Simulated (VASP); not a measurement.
# InSb (F-43m) in VASP: a series of runs, part 3 of 3

VASP 6.6.1. The steps go on from the part before.

### Step 5. Single point, PBE, non-collinear spin, zero start, spin-orbit coupling

This run uses another cell than the first one, of 35.27 Å³/atom.

INCAR

```
ALGO = Normal
EDIFF = 1E-6
ENCUT = 520
GGA = PE
GGA_COMPAT = False
ISIF = 2
ISMEAR = -1
LASPH = True
LCHARG = False
LNONCOLLINEAR = True
LORBIT = 11
LORBMOM = True
LREAL = False
LSORBIT = True
LWAVE = False
MAGMOM = 0 0 0 0 0 0
NBANDS = 30
NELM = 150
PREC = Accurate
SIGMA = 0.02
```

KPOINTS

```
k-points
0
Gamma
  6 6 6
```

POSCAR

```
InSb
1.0
    0.0000000000      3.2795130081      3.2795130081
    3.2795130081      0.0000000000      3.2795130081
    3.2795130081      3.2795130081      0.0000000000
In Sb
1 1
Direct
    0.0000000000      0.0000000000      0.0000000000
    0.2500000000      0.2500000000      0.2500000000
```

Potentials or basis: VASP PAW PBE potentials, release 64 (In_d, Sb).

Started as:

```console
cat potpaw_PBE.64/In_d/POTCAR potpaw_PBE.64/Sb/POTCAR > POTCAR
mpirun -np 1 vasp_ncl > vasp.out
```

OUTCAR:

```text
EDIFF = 1E-6
   ENCUT = 520
   GGA = PE
   ISIF = 2
   ISMEAR = -1
   LASPH = True
   LNONCOLLINEAR = True
   LORBIT = 11
   LREAL = False
   LSORBIT = True
   NELM = 150
   PREC = Accurate

 ion  position               nearest neighbor table
   1  0.000  0.000  0.000-   2 2.84   2 2.84   2 2.84   2 2.84
   2  0.250  0.250  0.250-   1 2.84   1 2.84   1 2.84   1 2.84

  LATTYP: Found a face centered cubic cell.
 ALAT       =     6.5590260162

  Lattice vectors:

 A1 = (   0.0000000000,   3.2795130081,   3.2795130081)
 A2 = (   3.2795130081,   0.0000000000,   3.2795130081)
 A3 = (   3.2795130081,   3.2795130081,   0.0000000000)
[... 1015 lines left out ...]
    -0.0000517    -0.0000129     0.0000000    -0.0000129     0.0000000
 l=   3
     0.0000000     0.0000000     0.0000000     0.0000000     0.0000000     0.0000000     0.0000000
     0.0000000     0.0000000     0.0000000     0.0000000     0.0000000     0.0000000     0.0000000
     0.0000000     0.0000000     0.0000000     0.0000000     0.0000000     0.0000000     0.0000000
     0.0000000     0.0000000     0.0000000     0.0000000     0.0000000     0.0000000     0.0000000
     0.0000000     0.0000000     0.0000000     0.0000000     0.0000000     0.0000000     0.0000000
     0.0000000     0.0000000     0.0000000     0.0000000     0.0000000     0.0000000     0.0000000
     0.0000000     0.0000000     0.0000000     0.0000000     0.0000000     0.0000000     0.0000000

 total charge

# of ion       s       p       d       tot
------------------------------------------
    1        0.872   0.684   9.862  11.419
    2        1.137   1.321   0.018   2.477
--------------------------------------------------
tot          2.009   2.006   9.881  13.896

 magnetization (x)

# of ion       s       p       d       tot
------------------------------------------
    1       -0.000   0.000   0.000   0.000
    2        0.000   0.000   0.000   0.000
--------------------------------------------------
tot         -0.000   0.000   0.000   0.000

 magnetization (y)

# of ion       s       p       d       tot
------------------------------------------
    1        0.000   0.000   0.000   0.000
    2        0.000   0.000   0.000   0.000
--------------------------------------------------
tot          0.000   0.000   0.000   0.000

 magnetization (z)

# of ion       s       p       d       tot
------------------------------------------
    1       -0.000  -0.000   0.000  -0.000
    2       -0.000   0.000   0.000  -0.000
--------------------------------------------------
tot         -0.000  -0.000   0.000  -0.000
```

OSZICAR:

```text
N       E                     dE             d eps       ncg     rms          rms(c)
DAV:   1     0.149068472016E+03    0.14907E+03   -0.75746E+03  1320   0.121E+03
DAV:   2     0.752761058307E+01   -0.14154E+03   -0.13645E+03  1350   0.331E+02
DAV:   3    -0.652584128709E+01   -0.14053E+02   -0.13850E+02  1648   0.116E+02
DAV:   4    -0.709719084526E+01   -0.57135E+00   -0.57037E+00  1560   0.252E+01
DAV:   5    -0.713206635187E+01   -0.34876E-01   -0.34872E-01  2024   0.568E+00    0.428E+00
DAV:   6    -0.703371003877E+01    0.98356E-01   -0.14639E-01  1906   0.629E+00    0.246E+00
DAV:   7    -0.702181920747E+01    0.11891E-01   -0.69534E-02  2046   0.224E+00    0.135E+00
DAV:   8    -0.702248062159E+01   -0.66141E-03   -0.33158E-03  1552   0.431E-01    0.513E-01
DAV:   9    -0.702330292222E+01   -0.82230E-03   -0.27204E-03  1716   0.670E-01    0.154E-01
DAV:  10    -0.702364890481E+01   -0.34598E-03   -0.36714E-04  1506   0.240E-01    0.493E-02
DAV:  11    -0.702379058915E+01   -0.14168E-03   -0.18335E-04  1462   0.717E-02    0.232E-02
DAV:  12    -0.702379377041E+01   -0.31813E-05   -0.76802E-06  1688   0.288E-02    0.171E-02
DAV:  13    -0.702379386824E+01   -0.97836E-07   -0.33105E-07  1120   0.556E-03
   1 F= -.70237939E+01 E0= -.70236655E+01  d E =-.256789E-03  mag=     0.0000    -0.0000    -0.0000
```

stdout:

```text
POSCAR found type information on POSCAR InSb
 POSCAR found :  2 types and       2 ions
 scaLAPACK will be used
 LDA part: xc-table for (Slater+PW92), standard interpolation
 POSCAR, INCAR and KPOINTS ok, starting setup
 FFT: planning ... GRIDC
 FFT: planning ... GRID_SOFT
 FFT: planning ... GRID
 WAVECAR not read
 entering main loop
```

Run time: 61 s. Hardware: 1 thread of Intel Xeon 6975P-C (Granite Rapids), shared host; peak memory 0.41 GiB.

What came out:

```yaml
Free_energy: -7.0238 eV
Pressure: 1.5 GPa
Net_moment: 0.00 μB per cell
Valence_electrons_inside_the_program's_atomic_spheres: In 11.42; Sb 2.48
```

Moments on the atoms (μB; x, y, z):
```
In  0.00 0.00 0.00
Sb  0.00 0.00 0.00
```

### Step 6. Single point, HSE06

This run uses another cell than the first one, of 35.27 Å³/atom.

POSCAR is that of step 5.

INCAR.step1

```
ALGO = Normal
EDIFF = 1E-5
ENCUT = 520
GGA = PE
ISIF = 2
ISMEAR = -1
LASPH = True
LCHARG = False
LREAL = False
LWAVE = True
NBANDS = 16
NELM = 60
PREC = Accurate
SIGMA = 0.02
```

INCAR.step2

```
ALGO = Normal
EDIFF = 1E-6
ENCUT = 520
GGA = PE
HFSCREEN = 0.2079
ISIF = 2
ISMEAR = -1
ISTART = 1
LASPH = True
LCHARG = False
LHFCALC = True
LREAL = False
LWAVE = False
NBANDS = 16
NELM = 60
PREC = Accurate
PRECFOCK = Normal
SIGMA = 0.02
```

KPOINTS

```
k-points
0
Gamma
  4 4 4
```

Potentials or basis: VASP PAW PBE potentials, release 64 (In_d, Sb).

Started as:

```console
cat potpaw_PBE.64/In_d/POTCAR potpaw_PBE.64/Sb/POTCAR > POTCAR
cp INCAR.step1 INCAR
mpirun -np 1 vasp_std > vasp.out
cp INCAR.step2 INCAR
mpirun -np 1 vasp_std > vasp.out
```

Wall time 6.4 min (1 thread of Intel Xeon 6975P-C (Granite Rapids), shared host); peak memory 0.32 GiB.

The run converged. Its results:

- Free energy: -8.3390 eV
- Pressure: -0.6 GPa
- Band gap on the k mesh: 0.32 eV

Levels at points of the mesh, in eV from the valence-band top:
| k point | band 7 | band 8 | band 9 | band 10 | band 11 | band 12 |
| --- | --- | --- | --- | --- | --- | --- |
| (0.00, 0.00, 0.00) | 0.00 | 0.00 | 0.00 | 0.32 | 3.64 | 3.64 |
| (0.50, 0.00, 0.00) | -5.89 | -1.02 | -1.02 | 1.11 | 4.51 | 4.51 |
| (0.50, 0.50, 0.00) | -6.22 | -2.32 | -2.32 | 1.95 | 1.97 | 9.05 |

Caveat: the PAW data sets were made with another functional, which shifts forces and pressure a little; spin-orbit coupling is left out, which moves the levels of the heavy elements.

### Step 7. Single point, PBE0

This run uses another cell than the first one, of 35.27 Å³/atom.

POSCAR is that of step 6.

INCAR.step1

```
ALGO = Normal
EDIFF = 1E-5
ENCUT = 520
GGA = PE
ISIF = 2
ISMEAR = 0
LASPH = True
LCHARG = False
LREAL = False
LWAVE = True
NBANDS = 16
NELM = 80
PREC = Accurate
SIGMA = 0.01
```

INCAR.step2

```
AEXX = 0.25
ALGO = Normal
EDIFF = 1E-6
ENCUT = 520
GGA = PE
ISIF = 2
ISMEAR = 0
ISTART = 1
LASPH = True
LCHARG = False
LHFCALC = True
LREAL = False
LWAVE = False
NBANDS = 16
NELM = 80
PREC = Accurate
PRECFOCK = Normal
SIGMA = 0.01
```

KPOINTS is that of step 6.

Started as:

```console
cat potpaw_PBE.64/In_d/POTCAR potpaw_PBE.64/Sb/POTCAR > POTCAR
cp INCAR.step1 INCAR
mpirun -np 1 vasp_std > vasp.out
cp INCAR.step2 INCAR
mpirun -np 1 vasp_std > vasp.out
```

Run time: 7.7 min. Hardware: 1 thread of Intel Xeon 6975P-C (Granite Rapids), shared host; peak memory 0.22 GiB.

Results (log left out):

```
Free energy            : -9.2552 eV
Pressure               : -0.8 GPa
Band gap on the k mesh : 0.99 eV
```

Levels at points of the mesh, in eV from the valence-band top:
```csv
k point,band 5,band 6,band 7,band 8,band 9,band 10,band 11,band 12,band 13,band 14
"(0.00, 0.00, 0.00)",-16.32,-11.55,0.00,0.00,0.00,0.99,4.34,4.34,4.34,7.23
"(0.50, 0.00, 0.00)",-16.32,-10.12,-5.97,-1.04,-1.04,1.78,5.22,5.22,7.59,9.80
"(0.50, 0.50, 0.00)",-16.31,-9.47,-6.31,-2.36,-2.36,2.63,2.64,9.80,9.80,10.35
```

Caveat: the PAW data sets were made with another functional, which shifts forces and pressure a little; spin-orbit coupling is left out, which moves the levels of the heavy elements.

### Step 8. Overview

```csv
task,level,potentials or basis,spin,cell,k mesh,cutoff (eV),smearing,grid for exact exchange (PRECFOCK),share of exact exchange,screening parameter,gap on the mesh (eV),pressure (GPa),relaxed volume (Å³/atom)
relaxation of cell and atoms,PBEsol,"VASP PAW PBE potentials, release 64 (In_d, Sb)",off,"relaxed from a = 4.693 Å, angles 60.0°, 2 atoms",6 × 6 × 6,600,fermi-dirac 0.02 eV,-,-,-,none,0.0,34.72
relaxation of cell and atoms,LDA,"VASP PAW LDA potentials, release 64 (In_d, Sb)",off,"relaxed from a = 4.693 Å, angles 60.0°, 2 atoms",6 × 6 × 6,600,fermi-dirac 0.02 eV,-,-,-,none,0.0,33.67
relaxation of cell and atoms,r2SCAN,"VASP PAW PBE potentials, release 64 (In_d, Sb)",off,"relaxed from a = 4.693 Å, angles 60.0°, 2 atoms",6 × 6 × 6,600,fermi-dirac 0.02 eV,-,-,-,0.01,0.0,35.28
single point,PBE,"VASP PAW PBE potentials, release 64 (In_d, Sb)","non-collinear, zero start, SOC","a = 4.638 Å, angles 60.0°, 2 atoms",6 × 6 × 6,520,fermi-dirac 0.02 eV,-,-,-,-,1.5,-
single point,HSE06,"VASP PAW PBE potentials, release 64 (In_d, Sb)",off,"a = 4.638 Å, angles 60.0°, 2 atoms",4 × 4 × 4,520,fermi-dirac 0.02 eV,Normal,0.25,0.2079 1/Å,0.32,-0.6,-
single point,PBE0,"VASP PAW PBE potentials, release 64 (In_d, Sb)",off,"a = 4.638 Å, angles 60.0°, 2 atoms",4 × 4 × 4,520,gaussian 0.01 eV,Normal,0.25,-,0.99,-0.8,-
```

Caveats: spin-orbit coupling is left out, which moves the levels of the heavy elements (at least some runs); the PAW data sets were made with another functional, which shifts forces and pressure a little (at least some runs); semilocal functionals underestimate gaps, and a narrow one can read as zero (at least some runs); the smearing spreads over this small gap (at least some runs).

Total energies depend on the potentials used, so only differences within one code and one set of settings carry meaning.
